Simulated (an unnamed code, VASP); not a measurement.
**ZrH: VASP beside the unnamed code**

The input INCAR:

```
ALGO = Normal ; EDIFF = 1E-8
ENCUT = 400 ; GGA = PS
GGA_COMPAT = F ; ISIF = 2
ISMEAR = -1 ; LASPH = T
LCHARG = F ; LEFG = T
LREAL = F ; LWAVE = F
NBANDS = 21 ; NELM = 120
PREC = Accurate ; SIGMA = 0.02
```

KPOINTS

```
k-points
0
Gamma
  9 9 6
```

The input POSCAR:

```
ZrH
1.0
    3.3076475325      0.0000000000      0.0000000000
    0.0000000000      3.3076475325      0.0000000000
    0.0000000000      0.0000000000      4.9480000000
Zr H
2 2
Direct
    0.0000000000      0.5000000000      0.0000000000
    0.5000000000      0.0000000000      0.5000000000
    0.0000000000      0.0000000000      0.7500000000
    0.0000000000      0.0000000000      0.2500000000
```

Input for the unnamed code:

```yaml
crystal:
  lattice:
    - [3.3076475325, 0.0, 0.0]
    - [0.0, 3.3076475325, 0.0]
    - [0.0, 0.0, 4.948]
  atoms:
    - { symbol: Zr, position: [0.0, 0.5, 0.0] }
    - { symbol: Zr, position: [0.5, 0.0, 0.5] }
    - { symbol: H, position: [0.0, 0.0, 0.75] }
    - { symbol: H, position: [0.0, 0.0, 0.25] }
kpoints:
  mp_grid: { grid: [9, 9, 6] }
scf:
  occupations: { method: fermi_dirac, width: 0.02 }
hamiltonian:
  xc: pbesol
  pseudopotentials: { kind: all_electron, datasets: crystal }
output:
  forces: true
  stress: true
  eigenvalues: true
  efg: { contact_densities: true }
```

Change from the starting cell: equal xx and yy strain of +2 %, crystal datasets.

Alike in both runs: task electric field gradients; functional PBEsol; k mesh 9 × 9 × 6; occupations fermi-dirac, width 0.02 eV; no spin polarisation.

|  | VASP | unnamed code |
| --- | --- | --- |
| version | VASP 6.6.1 | unnamed code |
| potentials or method | VASP PAW PBE potentials, release 64 (Zr_sv, H), cutoff 400 eV | all-electron PAW with datasets made for the crystal, scalar-relativistic |

The unnamed code gave:

| Item | Value |
| --- | --- |
| pressure (GPa) | -6.6 |
| traceless stress, the component that is largest in VASP (GPa) | 1.27 |
| size of Vzz on the site where it differs most (V/Å²) | 64.7 |

Question: What did VASP give for the same quantities?

Answer: Pressure (GPa): -6.9; traceless stress, the component that is largest in VASP (GPa): 1.27; size of Vzz on the site where it differs most (V/Å²): 67.7.

VASP's potentials were made for PBE, not for PBEsol. The unnamed code ran all-electron here, and VASP with PAW potentials.

Time and hardware:

- unnamed code: 7.4 s of wall time on 1 thread of an Intel Xeon 6975P-C (Granite Rapids), started by `dft run input.yaml --threads 1 --pin off --max-ram 4096MiB --backend cpu --events-out ev --progress --plain --runs-dir out`.

Each run was timed once on a host shared with other jobs, which can slow it. A run may also have computed things that aren't shown. The unnamed code was a development build. These times show the scale of the cost.
